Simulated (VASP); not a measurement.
# ZnSe in VASP: notebook, part 2 of 2

VASP 6.6.1. The steps go on from the part before.

### 5 Single point, PBE, collinear spin, zero start

This run uses another cell than the first one, of 22.72 Å³/atom, 0.998 times its volume.

INCAR

```
SYSTEM = ZnSe
  PREC = Accurate
  ENCUT = 500
  EDIFF = 1E-6
  ISMEAR = 0
  SIGMA = 0.1
  LREAL = .FALSE.
  LASPH = .TRUE.
  NELM = 200
  ALGO = Normal
  ISIF = 2
  LWAVE = .FALSE.
  LCHARG = .FALSE.
  ISPIN = 2
  MAGMOM = 0 0
  LORBIT = 11
  GGA = PE
  NBANDS = 20
  GGA_COMPAT = .FALSE.
```

KPOINTS

```
Automatic mesh
0
G
  4 4 4
  0 0 0
```

POSCAR

```
ZnSe
1.0
    0.0000000000      2.8324425407      2.8324425407
    2.8324425407      0.0000000000      2.8324425407
    2.8324425407      2.8324425407      0.0000000000
Zn Se
1 1
Direct
    0.0000000000      0.0000000000      0.0000000000
    0.7500000000      0.7500000000      0.7500000000
```

Potentials or basis: VASP PAW PBE potentials, release 64 (Zn, Se).

Launch:

```console
cat potpaw_PBE.64/Zn/POTCAR potpaw_PBE.64/Se/POTCAR > POTCAR
mpirun -np 1 vasp_std > vasp.out
```

OUTCAR:

```text
SYSTEM = ZnSe
   PREC = Accurate
   ENCUT = 500
   EDIFF = 1E-6
   ISMEAR = 0
   LREAL = .FALSE.
   LASPH = .TRUE.
   NELM = 200
   ISIF = 2
   ISPIN = 2
   LORBIT = 11
   GGA = PE

 ion  position               nearest neighbor table
   1  0.000  0.000  0.000-   2 2.45   2 2.45   2 2.45   2 2.45
   2  0.750  0.750  0.750-   1 2.45   1 2.45   1 2.45   1 2.45

  LATTYP: Found a face centered cubic cell.
 ALAT       =     5.6648850814

  Lattice vectors:

 A1 = (   0.0000000000,   2.8324425407,   2.8324425407)
 A2 = (   2.8324425407,   0.0000000000,   2.8324425407)
 A3 = (   2.8324425407,   2.8324425407,   0.0000000000)

Analysis of symmetry for initial positions (statically):
=====================================================================
 Subroutine PRICEL returns:
 Original cell was already a primitive cell.

 Routine SETGRP: Setting up the symmetry group for a
 face centered cubic supercell.

[... 366 lines left out ...]
      3      -4.9243      1.00000
      4      -4.9243      1.00000
      5      -4.5563      1.00000
      6      -4.5563      1.00000
[... 173 lines left out ...]
     19      21.0608      0.00000
     20      21.1895      0.00000

------------------------ aborting loop because EDIFF is reached ----------------------------------------

  FORCE on cell =-STRESS in cart. coord.  units (eV):
  Direction    XX          YY          ZZ          XY          YZ          ZX
  --------------------------------------------------------------------------------------
  -------------------------------------------------------------------------------------
  Total        0.7913536      0.7913536      0.7913536      0.0000000      0.0000000      0.0000000
  in kB       27.8976648     27.8976648     27.8976648      0.0000000      0.0000000      0.0000000
  external PRESSURE =      27.8976648 kB  Pullay stress =       0.0000000 kB

 VOLUME and BASIS-vectors are now :
 -----------------------------------------------------------------------------
  energy-cutoff  :      500.00
  volume of cell :       45.45
      direct lattice vectors                 reciprocal lattice vectors
     0.000000000  2.832442541  2.832442541    -0.176526088  0.176526088  0.176526088
     2.832442541  0.000000000  2.832442541     0.176526088 -0.176526088  0.176526088
     2.832442541  2.832442541  0.000000000     0.176526088  0.176526088 -0.176526088

 POSITION                                       TOTAL-FORCE (eV/Angst)
 -----------------------------------------------------------------------------------
      0.00000      0.00000      0.00000         0.000000      0.000000      0.000000
      4.24866      4.24866      4.24866        -0.000000     -0.000000     -0.000000
 -----------------------------------------------------------------------------------
    total drift:                                0.000000      0.000000      0.000000

  FREE ENERGIE OF THE ION-ELECTRON SYSTEM (eV)
  ---------------------------------------------------
  free  energy   TOTEN  =        -5.9519053128 eV

  energy  without entropy=       -5.9519053128  energy(sigma->0) =       -5.95190531

 total charge

# of ion       s       p       d       tot
------------------------------------------
    1        0.527   0.450   9.788  10.765
    2        1.431   2.446   0.029   3.906
--------------------------------------------------
tot          1.958   2.896   9.817  14.671

 magnetization (x)

# of ion       s       p       d       tot
------------------------------------------
    1        0.000  -0.000   0.000   0.000
    2       -0.000   0.000  -0.000   0.000
--------------------------------------------------
tot         -0.000   0.000   0.000   0.000
```

Wall time 24 s (1 thread of AMD EPYC 7R13, shared host); peak memory 0.15 GiB.

Results:

- Free energy: -5.9519 eV
- Pressure: 2.8 GPa
- Band gap on the k mesh: 1.28 eV, direct
- Net moment: 0.00 μB per cell
- Valence electrons inside the program's atomic spheres: Zn 10.77; Se 3.91

Caveat: the k points lie up to 0.48 Å⁻¹ apart.

### 6 Single point, PBE

This run uses another cell than the first one, of 22.72 Å³/atom, 0.998 times its volume.

INCAR

```
PREC     = Accurate       # precision mode
ENCUT    = 500            # plane-wave cutoff, eV
EDIFF    = 1E-6           # SCF threshold, eV
ISMEAR   = 0              # smearing method
SIGMA    = 0.69           # smearing width, eV
LREAL    = False          # projectors in reciprocal space
LASPH    = True           # aspherical terms in the spheres
NELM     = 120            # most SCF steps
ALGO     = Normal         # electronic algorithm
ISIF     = 2              # what is computed and relaxed
LWAVE    = False          # write WAVECAR
LCHARG   = True           # write CHGCAR
GGA      = PE             # functional
LELF     = True           # ELF
LVHAR    = True         
NBANDS   = 16             # bands
GGA_COMPAT= False
```

KPOINTS

```
regular mesh
0
Gamma
  6 6 6
```

POSCAR is that of step 5.

Potentials or basis: VASP PAW PBE potentials, release 64 (Zn, Se).

Launch:

```console
cat potpaw_PBE.64/Zn/POTCAR potpaw_PBE.64/Se/POTCAR > POTCAR
mpirun -np 1 vasp_std > vasp.out
```

Run time: 19 s. Hardware: 1 thread of AMD EPYC 7R13, shared host; peak memory 0.14 GiB.

Results (log left out):

| Item | Value |
| --- | --- |
| Free energy | -6.0148 eV |
| Pressure | 2.5 GPa |
| Band gap on the k mesh | 1.29 eV, direct |

Levels at points of the mesh, in eV from the valence-band top:
| k point | band 6 | band 7 | band 8 | band 9 | band 10 | band 11 | band 12 | band 13 |
| --- | --- | --- | --- | --- | --- | --- | --- | --- |
| (0.00, 0.00, 0.00) | -6.18 | 0.00 | 0.00 | 0.00 | 1.29 | 5.80 | 5.80 | 5.80 |
| (0.50, 0.00, 0.00) | -6.02 | -5.24 | -0.87 | -0.87 | 2.54 | 6.38 | 6.38 | 8.58 |
| (0.50, 0.50, 0.00) | -6.00 | -4.76 | -2.19 | -2.19 | 2.98 | 3.46 | 10.75 | 11.26 |

### 7 Overview

| level | spin | cell | k mesh | smearing | gap on the mesh (eV) | pressure (GPa) | moment (μB) |
| --- | --- | --- | --- | --- | --- | --- | --- |
| PBE+D3(BJ) | off | a = 4.041, b = 4.029, c = 4.033 Å, angles 59.4, 58.7, 59.4°, 2 atoms | 2 × 4 × 2 | gaussian 0.136057 eV | 1.16 | 2.9 | - |
| PBE | collinear, ferromagnetic start | a = 4.006 Å, angles 60.0°, 2 atoms | 2 × 2 × 2 | gaussian 0.1 eV | 1.17 | 8.3 | 0.00 |
| PBE | collinear, zero start | a = 4.006 Å, angles 60.0°, 2 atoms | 4 × 4 × 4 | gaussian 0.1 eV | 1.28 | 2.8 | 0.00 |
| PBE | off | a = 4.006 Å, angles 60.0°, 2 atoms | 6 × 6 × 6 | gaussian 0.69 eV | 1.29 | 2.5 | - |

Alike in all rows: task single point; potentials or basis VASP PAW PBE potentials, release 64 (Zn, Se); cutoff (eV) 500.

Caveats: some runs use coarse meshes.

Absolute energies hang on the potentials; compare differences alone.
